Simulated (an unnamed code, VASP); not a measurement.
## One calculation of Lu4ZrO, two programs

Contents of INCAR:

```
SYSTEM = Lu4ZrO
ALGO = Normal
EDIFF = 1E-6
EDIFFG = -0.04
ENCUT = 600
GGA = PE
IBRION = 2
ISIF = 3
ISMEAR = 0
LASPH = .True.
LCHARG = .False.
LREAL = .False.
LWAVE = .False.
NELM = 60
NSW = 90
PREC = Accurate
SIGMA = 0.1
```

The input KPOINTS:

```
k-points
0
Gamma
  4 4 4
  0 0 0
```

The input POSCAR:

```
Lu4ZrO
1.0
    0.0000000000      3.8569244500      3.8569244500
    3.8569244500      0.0000000000      3.8569244500
    3.8569244500      3.8569244500      0.0000000000
Lu Zr O
4 1 1
Direct
    0.6227704100      0.1257432000      0.1257432000
    0.1257432000      0.6227704100      0.1257432000
    0.1257432000      0.1257432000      0.6227704100
    0.1257432000      0.1257432000      0.1257432000
    0.7500000000      0.7500000000      0.7500000000
    0.5000000000      0.5000000000      0.5000000000
```

Input for the unnamed code:

```yaml
crystal:
  lattice:
    - [0.0, 3.85692445, 3.85692445]
    - [3.85692445, 0.0, 3.85692445]
    - [3.85692445, 3.85692445, 0.0]
  atoms:
    - { symbol: Lu, position: [0.62277041, 0.1257432, 0.1257432] }
    - { symbol: Lu, position: [0.1257432, 0.62277041, 0.1257432] }
    - { symbol: Lu, position: [0.1257432, 0.1257432, 0.62277041] }
    - { symbol: Lu, position: [0.1257432, 0.1257432, 0.1257432] }
    - { symbol: Zr, position: [0.75, 0.75, 0.75] }
    - { symbol: O, position: [0.5, 0.5, 0.5] }
basis:
  ecutwfc: 420
kpoints:
  mp_grid: { grid: [4, 4, 4] }
hamiltonian:
  xc: pbe
scf:
  occupations: { method: gaussian, width: 0.1 }
  lower_state_search: "off"
output:
  forces: true
  stress: true
  eigenvalues: true
relax:
  adjacent_minimum: "off"
  f_tol: 0.04
  max_steps: 70
  cell: { stress_tol: 0.4 }
```

Change from the starting cell: species swapped into the ErNi4Au type (F-43m, No. 216).

Alike in both runs: task relaxation of cell and atoms; functional PBE; k mesh 4 × 4 × 4; occupations gaussian, width 0.1 eV; no spin polarisation.

```csv
,VASP,unnamed code
version,VASP 6.6.1,unnamed code
potentials or method,"VASP PAW PBE potentials, release 64 (Lu, Zr_sv, O), cutoff 600 eV","scalar-relativistic, plane waves, PAW"
valence electrons in the cell,118,118
```

```tsv
	VASP	unnamed code	unnamed code less VASP
gap on the k mesh at the Fermi level, each at its own relaxed structure (eV)	none	none	-
relaxed volume (Å³/atom)	26.81	26.78	-0.027
relaxed length of the cell vector where the two differ most in proportion (Å)	6.104	6.102	-0.0021
```

A gap of «none» marks a metal or a gap that the smearing closes.

Spin-orbit coupling is off throughout. Noted on VASP's run: the volume moved by over 15 %.

Run times:

- unnamed code: 86 s of wall time on 1 thread of an Arm Neoverse V1, started by `dft run input.yaml --threads 1 --pin off --max-ram 2560MiB --backend cpu --events-out ev --progress --plain --runs-dir out`.

Each time is that of a single run on a shared host, so it is rough. The unnamed code's time covers its whole relaxation, of 7 steps. The unnamed code was a development build. These times show the scale of the cost.
